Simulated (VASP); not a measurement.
Runs of VASP 6.6.1 on Ba. The structure is that of space group Im-3m (No. 229), or close to it. The cells are those of the table. 

```csv
task,cell,k mesh,smearing,gap on the mesh (eV),pressure (GPa),relaxed volume (Å³/atom)
single point,"a = 4.125 Å, angles 109.5°, 1 atom",10 × 10 × 10,gaussian 0.1 eV,none,0.1,-
single point,"a = 4.125 Å, angles 109.5°, 1 atom",12 × 12 × 12,fermi-dirac 0.15 eV,none,0.1,-
relaxation of cell and atoms,"relaxed from a = 4.125 Å, angles 109.5°, 1 atom",12 × 12 × 12,fermi-dirac 0.15 eV,none,0.0,54.54
relaxation of cell and atoms,"relaxed from a = 4.352 Å, angles 109.5°, 1 atom",10 × 10 × 10,gaussian 0.1 eV,none,0.0,(a)
```

Alike in all rows: level LDA; potentials or basis VASP PAW LDA potentials, release 64 (Ba_sv); no spin polarisation; cutoff (eV) 500.

Problem. Estimate the missing entries.

Solution. (a) 54.47.

Caveats: spin-orbit coupling is left out, which moves the levels of the heavy elements.

A k mesh can miss the band edges, and the runs leave out spin-orbit coupling on Ba.

A gap of «none» marks levels without a gap at the run's occupations.

Wall time of the runs: LDA single point (2 runs), 16 to 35 s each; LDA cell relaxation (2 runs), 32 s to 1.7 min each. They ran on one MPI rank of AMD EPYC (Zen 3) or Intel Xeon 8481C. Launch command: `mpirun -np 1 vasp_std > vasp.out`. This isn't a like-for-like benchmark. The hosts were shared, so the times are rough.
